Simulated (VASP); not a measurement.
# YTl in VASP: single point with PBE

Aim: the single point of YTl with PBE.

All numbers are computed with VASP 6.6.1; they aren't measurements. Logs are shortened: lines on timing, memory, paths and dates and some standing lists are left out, and cuts for length are marked.

**1. The cell of the first run**

The cell holds a slab with vacuum, 10 atoms: a = 3.751 Å, b = 5.305 Å, c = 28.609 Å, α = 90.00°, β = 90.00°, γ = 90.00°.

**2. Single point, PBE**

INCAR reads:

```
SYSTEM = YTl
ALGO     = Normal         ! electronic algorithm
DIPOL    = 0.5 0.5 0.503
EDIFF    = 1E-6           ! SCF threshold, eV
ENCUT    = 400            ! plane-wave cutoff, eV
GGA      = PE             ! functional
GGA_COMPAT= .False.      
IDIPOL   = 3            
ISIF     = 2              ! what is computed and relaxed
ISMEAR   = 0              ! smearing method
LASPH    = .True.         ! aspherical terms in the spheres
LCHARG   = .True.         ! write CHGCAR
LDIPOL   = .True.       
LELF     = .True.         ! ELF
LREAL    = .False.        ! projectors in reciprocal space
LVACPOTAV= .True.       
LVHAR    = .True.       
LWAVE    = .False.        ! write WAVECAR
NBANDS   = 71             ! bands
NELM     = 120            ! most SCF steps
NELMDL   = -8           
PREC     = Accurate       ! precision mode
SIGMA    = 0.1            ! smearing width, eV
```

KPOINTS reads:

```
k-points
0
Gamma
  7 5 1
  0 0 0
```

POSCAR reads:

```
YTl
1.0
    3.7510000000      0.0000000000      0.0000000000
    0.0000000000      5.3047150700      0.0000000000
    0.0000000000      0.0000000000     28.6094300951
Y Tl
5 5
Direct
    0.5000000000      0.0000000000      0.3145815897
    0.5000000000      0.5000000000      0.4072907899
    0.5000000000      0.0000000000      0.5023227056
    0.5000000000      0.5000000000      0.5966403590
    0.5000000000      0.0000000000      0.6929397114
    0.0000000000      0.5000000000      0.3145815897
    0.0000000000      0.0000000000      0.4072907899
    0.0000000000      0.5000000000      0.5020297192
    0.0000000000      0.0000000000      0.5981366013
    0.0000000000      0.5000000000      0.6980429994
```

Potentials or basis: VASP PAW PBE potentials, release 64 (Y_sv, Tl_d).

Command:

```sh
$ cat potpaw_PBE.64/Y_sv/POTCAR potpaw_PBE.64/Tl_d/POTCAR > POTCAR
$ mpirun -np 1 vasp_std > vasp.out
```

OUTCAR:

```text
SYSTEM = YTl
   EDIFF = 1E-6
   ENCUT = 400
   GGA = PE
   ISIF = 2
   ISMEAR = 0
   LASPH = .True.
   LREAL = .False.
   NELM = 120
   NELMDL = -8
   PREC = Accurate

 ion  position               nearest neighbor table
   1  0.500  0.000  0.315-   7 3.25   7 3.25   6 3.25   6 3.25   6 3.25   6 3.25   2 3.75   2 3.75

   2  0.500  0.500  0.407-   6 3.25   6 3.25   7 3.25   7 3.25   7 3.25   7 3.25   8 3.30   8 3.30
                             1 3.75   1 3.75   3 3.80   3 3.80
   3  0.500  0.000  0.502-   8 3.25   8 3.25   8 3.25   8 3.25   7 3.30   7 3.30   9 3.32   9 3.32
                             4 3.78   4 3.78   2 3.80   2 3.80
   4  0.500  0.500  0.597-   9 3.25   9 3.25   9 3.25   9 3.25   8 3.29   8 3.29  10 3.45  10 3.45
                             3 3.78   3 3.78   5 3.82   5 3.82
   5  0.500  0.000  0.693-  10 3.25  10 3.25  10 3.25  10 3.25   9 3.30   9 3.30   4 3.82   4 3.82

   6  0.000  0.500  0.315-   2 3.25   2 3.25   1 3.25   1 3.25   1 3.25   1 3.25   7 3.75   7 3.75

   7  0.000  0.000  0.407-   1 3.25   1 3.25   2 3.25   2 3.25   2 3.25   2 3.25   3 3.30   3 3.30
                             6 3.75   6 3.75   8 3.79   8 3.79
   8  0.000  0.500  0.502-   3 3.25   3 3.25   3 3.25   3 3.25   4 3.29   4 3.29   2 3.30   2 3.30
                             7 3.79   7 3.79   9 3.82   9 3.82
   9  0.000  0.000  0.598-   4 3.25   4 3.25   4 3.25   4 3.25   5 3.30   5 3.30   3 3.32   3 3.32
                             8 3.82   8 3.82  10 3.90  10 3.90
  10  0.000  0.500  0.698-   5 3.25   5 3.25   5 3.25   5 3.25   4 3.45   4 3.45   9 3.90   9 3.90

  LATTYP: Found a simple orthorhombic cell.
 ALAT       =     3.7510000000
 B/A-ratio  =     1.4142135617
 C/A-ratio  =     7.6271474527

  Lattice vectors:

 A1 = (   3.7510000000,   0.0000000000,   0.0000000000)
 A2 = (   0.0000000000,   5.3047150700,   0.0000000000)
 A3 = (   0.0000000000,   0.0000000000,  28.6094300951)

Analysis of symmetry for initial positions (statically):
=====================================================================
 Subroutine PRICEL returns:
 Original cell was already a primitive cell.

 Routine SETGRP: Setting up the symmetry group for a
 simple orthorhombic supercell.

 Subroutine GETGRP returns: Found  4 space group operations
 (whereof  4 operations were pure point group operations)
 out of a pool of  8 trial point group operations.

The static configuration has the point symmetry C_2v.

Analysis of symmetry for dynamics (positions and initial velocities):
=====================================================================
 Subroutine PRICEL returns:
 Original cell was already a primitive cell.

 Routine SETGRP: Setting up the symmetry group for a
 simple orthorhombic supercell.
[... 125 lines left out ...]
   IALGO  =     38    algorithm
   IMIX   =      4    mixing-type and parameters
     AMIX     =   0.40;   BMIX     =  1.00
     AMIX_MAG =   1.60;   BMIX_MAG =  1.00
  volume/ion in A,a.u.               =      56.93       384.16
  Fermi-wavevector in a.u.,A,eV,Ry     =   0.974307  1.841173 12.915657  0.949274
  Thomas-Fermi vector in A             =   2.104756
   LORBIT       =      0    0 simple, 1 ext, 2 COOP (PROOUT), +10 PAW based schemes
   GGA     = PE    functional components
   LHFCALC =     F    Hartree Fock is set to
   AEXX    =    0.0000 exact exchange contribution
   IVDW    =     0    specifies the selected vdW correction
   LEPSILON=     F    determine dielectric tensor
   LRPA    =     F    only Hartree local field effects (RPA)
 non-spin polarized calculation
 Gauss-broadening in eV      SIGMA  =   0.10
  energy-cutoff  :      400.00
  volume of cell :      569.27
 maximum number of plane-waves:     10376
   NGX = 13   NGY = 17   NGZ = 93

 dipolmoment           0.000000      0.000000     -0.035952 electrons x Angstroem

 number of electron     119.9999977 magnetization

 dipolmoment           0.000000      0.000000      0.008500 electrons x Angstroem

 Free energy of the ion-electron system (eV)
  ---------------------------------------------------
  ext. energy  EPLUGINS =         0.00000000
  ---------------------------------------------------
  free energy    TOTEN  =       -45.11343398 eV

  energy without entropy =      -45.06965953  energy(sigma->0) =      -45.09154675

 E-fermi :   0.9931     XC(G=0):  -5.5603

 val. band max:        0.9904799192   @ k =   0.2857   0.4000   0.0000
 cond. band min:       1.0086984478   @ k =   0.1429   0.2000   0.0000
 fundamental gap:      0.0182185286
 Fermi energy:         0.9931484648

 k-point     1 :       0.0000    0.0000    0.0000
  band No.  band energies     occupation
      1     -42.5265      2.00000
      2     -42.5198      2.00000
      3     -42.2173      2.00000
      4     -42.2044      2.00000
      5     -42.1419      2.00000
      6     -22.6059      2.00000
[... 877 lines left out ...]
     70       3.0482      0.00000
     71       3.0531      0.00000

------------------------ aborting loop because EDIFF is reached ----------------------------------------

  FORCE on cell =-STRESS in cart. coord.  units (eV):
  Direction    XX          YY          ZZ          XY          YZ          ZX
  --------------------------------------------------------------------------------------
  -------------------------------------------------------------------------------------
  Total       -0.0782688     -1.4867578      1.4673891      0.0000000      0.0000000      0.0000000
  in kB       -0.2202829     -4.1843930      4.1298810      0.0000000      0.0000000      0.0000000
  external PRESSURE =      -0.0915983 kB  Pullay stress =       0.0000000 kB

 VOLUME and BASIS-vectors are now :
 -----------------------------------------------------------------------------
  energy-cutoff  :      400.00
  volume of cell :      569.27
      direct lattice vectors                 reciprocal lattice vectors
     3.751000000  0.000000000  0.000000000     0.266595575  0.000000000  0.000000000
     0.000000000  5.304715070  0.000000000     0.000000000  0.188511539  0.000000000
     0.000000000  0.000000000 28.609430095     0.000000000  0.000000000  0.034953510

 POSITION                                       TOTAL-FORCE (eV/Angst)
 -----------------------------------------------------------------------------------
      1.87550      0.00000      9.00000         0.000000      0.000000     -0.187360
      1.87550      2.65236     11.65236         0.000000      0.000000      0.443646
      1.87550      0.00000     14.37117         0.000000      0.000000     -0.006850
      1.87550      2.65236     17.06954         0.000000      0.000000      0.010178
      1.87550      0.00000     19.82461         0.000000      0.000000      0.001150
      0.00000      2.65236      9.00000         0.000000      0.000000     -0.427782
      0.00000      0.00000     11.65236         0.000000      0.000000      0.175674
      0.00000      2.65236     14.36278         0.000000      0.000000      0.002806
      0.00000      0.00000     17.11235         0.000000      0.000000     -0.004313
      0.00000      2.65236     19.97061         0.000000      0.000000     -0.007150
 -----------------------------------------------------------------------------------
    total drift:                                0.000000      0.000000      0.001245

  FREE ENERGIE OF THE ION-ELECTRON SYSTEM (eV)
  ---------------------------------------------------
  free  energy   TOTEN  =       -45.1134339775 eV

  energy  without entropy=      -45.0696595276  energy(sigma->0) =      -45.09154675

 vacuum level on the upper side and lower side of the slab         4.598         4.520
```

It took 29 min on 1 thread of AMD EPYC 7R13 (Zen 3), shared host; peak memory 0.55 GiB.

What came out:

```
Free energy            : -45.1134 eV
Largest force          : 0.444 eV/Å
Band gap on the k mesh : zero (bands 60 and 61 overlap by 0.43 eV)
```

Forces on the atoms (eV/Å):
```
Y    0.000  0.000 -0.187
Y    0.000  0.000  0.444
Y    0.000  0.000 -0.007
Y    0.000  0.000  0.010
Y    0.000  0.000  0.001
Tl   0.000  0.000 -0.428
Tl   0.000  0.000  0.176
Tl   0.000  0.000  0.003
Tl   0.000  0.000 -0.004
Tl   0.000  0.000 -0.007
```

Caveat: spin-orbit coupling is left out, which moves the levels of the heavy elements.
